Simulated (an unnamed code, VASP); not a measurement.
**One calculation of BaO, two programs**

```
Ba O
1.0
     0.00000    2.78619    2.78619
     2.78619    0.00000    2.78619
     2.78619    2.78619    0.00000
Ba O
1 1
Direct
  0.00000 0.00000 0.00000
  0.50000 0.50000 0.50000
```

Change from the starting cell: volume scaled by 1.04.

Alike in both runs: task single point; functional LDA; k mesh 8 × 8 × 8; occupations fermi-dirac, width 0.02 eV; no spin polarisation.

|  | VASP | unnamed code |
| --- | --- | --- |
| version | VASP 6.6.1 | unnamed code |
| potentials or method | VASP PAW LDA potentials, release 64 (Ba_sv, O), cutoff 600 eV | all-electron LAPW, scalar-relativistic |

```csv
,VASP,unnamed code,unnamed code less VASP
gap on the k mesh at the Fermi level (eV),1.89,1.96,+0.075
pressure (GPa),-3.9,-5.4,-1.59
```

LDA's correlation is that of Perdew and Zunger in VASP and of Perdew and Wang (1992) in the unnamed code. The unnamed code ran all-electron here, and VASP with PAW potentials.

Neither program's run includes spin-orbit coupling.

Time and hardware:

|  | VASP | unnamed code |
| --- | --- | --- |
| wall time | not given | 6.7 s |
| run on | 1 core | 1 thread |
| processor | Intel Xeon 8259CL | Intel Xeon Platinum 8488C (Sapphire Rapids) |
| launch command | `mpirun -np 1 vasp_std > vasp.out` | `dft run input.yaml --threads 1 --pin off --max-ram 3072MiB --backend cpu --events-out ev --progress --plain --runs-dir out` |

Each run was timed once on a shared host, so it is rough. A run may also have computed things that aren't shown. The unnamed code was a development build. These times show the scale of the cost.
